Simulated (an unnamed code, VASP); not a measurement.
**SrO in VASP and in the unnamed code**

File INCAR:

```
SYSTEM = SrO
PREC = Accurate
ENCUT = 600
EDIFF = 1E-6
ISMEAR = 0
SIGMA = 0.01
LREAL = .False.
LASPH = .True.
NELM = 120
ALGO = Normal
ISIF = 2
LWAVE = .False.
LCHARG = .True.
GGA = PS
LELF = .True.
LVHAR = .True.
NBANDS = 24
GGA_COMPAT = .False.
```

File KPOINTS:

```
Automatic mesh
0
Gamma
  6 6 4
  0 0 0
```

The input POSCAR:

```
SrO
1.0
    4.2700309501      0.0000000000      0.0000000000
   -2.1350154750      3.6979552777      0.0000000000
    0.0000000000      0.0000000000      5.1444468281
Sr O
2 2
Direct
    0.3333333333      0.6666666667     -0.0625000000
    0.6666666667      0.3333333333      0.4375000000
    0.3333333333      0.6666666667      0.4375000000
    0.6666666667      0.3333333333      0.9375000000
```

Input for the unnamed code:

```yaml
crystal:
  lattice:
    - [4.2700309501, 0.0, 0.0]
    - [-2.135015475, 3.6979552777, 0.0]
    - [0.0, 0.0, 5.1444468281]
  atoms:
    - { symbol: Sr, position: [0.3333333333, 0.6666666667, -0.0625] }
    - { symbol: Sr, position: [0.6666666667, 0.3333333333, 0.4375] }
    - { symbol: O, position: [0.3333333333, 0.6666666667, 0.4375] }
    - { symbol: O, position: [0.6666666667, 0.3333333333, 0.9375] }
kpoints:
  mp_grid: { grid: [6, 6, 4] }
hamiltonian:
  xc: pbesol
scf:
  occupations: { method: fixed }
  n_extra_bands: 5
  max_iter: 50
output:
  forces: true
  stress: true
  eigenvalues: true
basis:
  ecutrho_ratio: 8
```

Alike in both runs: task single point; functional PBEsol; k mesh 6 × 6 × 4; no spin polarisation.

```csv
,VASP,unnamed code
version,VASP 6.6.1,unnamed code
potentials or method,"VASP PAW PBE potentials, release 64 (Sr_sv, O)",plane waves
plane-wave cutoff (eV),600,420
occupations,"gaussian, width 0.01 eV",fixed
valence electrons in the cell,32,32
```

```csv
,VASP,unnamed code,unnamed code less VASP
gap on the k mesh at the Fermi level (eV),2.52,2.53,+0.019
pressure (GPa),-1.2,-1.7,-0.43
```

VASP's potentials were made for PBE, not for PBEsol.

How long it took:

|  | VASP | unnamed code |
| --- | --- | --- |
| wall time | not given | 0.9 s |
| run on | 1 core | 4 threads |
| processor | Intel Xeon 8259CL | Arm Neoverse V1 |
| launch command | `mpirun -np 1 vasp_std > vasp.out` | `dft run input.yaml --threads 4 --pin off --max-ram 3686MiB --backend cpu --events-out ev --progress --plain --runs-dir out` |

Each time is that of a single run on a shared host, so it is rough. A run may also have computed things that aren't shown. The unnamed code was a development build. These times show the scale of the cost.
